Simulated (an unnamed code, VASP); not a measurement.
**VSi2 in VASP and in the unnamed code**

```
CELL_PARAMETERS angstrom
4.56288 0.00000 0.00000
-2.28144 3.95157 0.00000
0.00000 0.00000 6.37225
ATOMIC_POSITIONS crystal
V 0.00000 0.50000 0.16667
V 0.50000 0.50000 0.83333
V 0.50000 0.00000 0.50000
Si 0.83696 0.67392 0.50000
Si 0.16304 0.83696 0.83333
Si 0.67392 0.83696 0.16667
Si 0.16304 0.32608 0.50000
Si 0.83696 0.16304 0.83333
Si 0.32608 0.16304 0.16667
```

Alike in both runs: functional PBE; k mesh 6 × 6 × 4; occupations gaussian, width 0.1 eV; no spin polarisation.

The unnamed code relaxed the structure, and its values are those at the end. VASP's run is a single point on that final structure, the one shown.

|  | VASP | unnamed code |
| --- | --- | --- |
| version | VASP 6.6.1 | unnamed code |
| potentials or method | VASP PAW PBE potentials, release 64 (V_sv, Si) | scalar-relativistic, plane waves, PAW |
| plane-wave cutoff (eV) | 520 | 420 |
| valence electrons in the cell | 63 | 63 |

```csv
,VASP,unnamed code,unnamed code less VASP
gap on the k mesh at the Fermi level (eV),none,none,-
pressure (GPa),0.1,0.0,-0.04
```

A gap of «none» marks a metal or a gap that the smearing closes. The functional is the same, so the differences come from potentials, cutoffs and numerics. The unnamed code's warnings: structure snapped to symmetry.

Cost of the runs:

- unnamed code: 37 s of wall time on 1 thread of an Arm Neoverse V2, started by `dft run input.yaml --threads 1 --pin off --max-ram 2560MiB --backend cpu --events-out ev --progress --plain --runs-dir out`.

Each run was timed once on a shared host, so it is rough. The unnamed code's time covers its whole relaxation, of 4 steps. The unnamed code was a development build. These times show the scale of the cost.
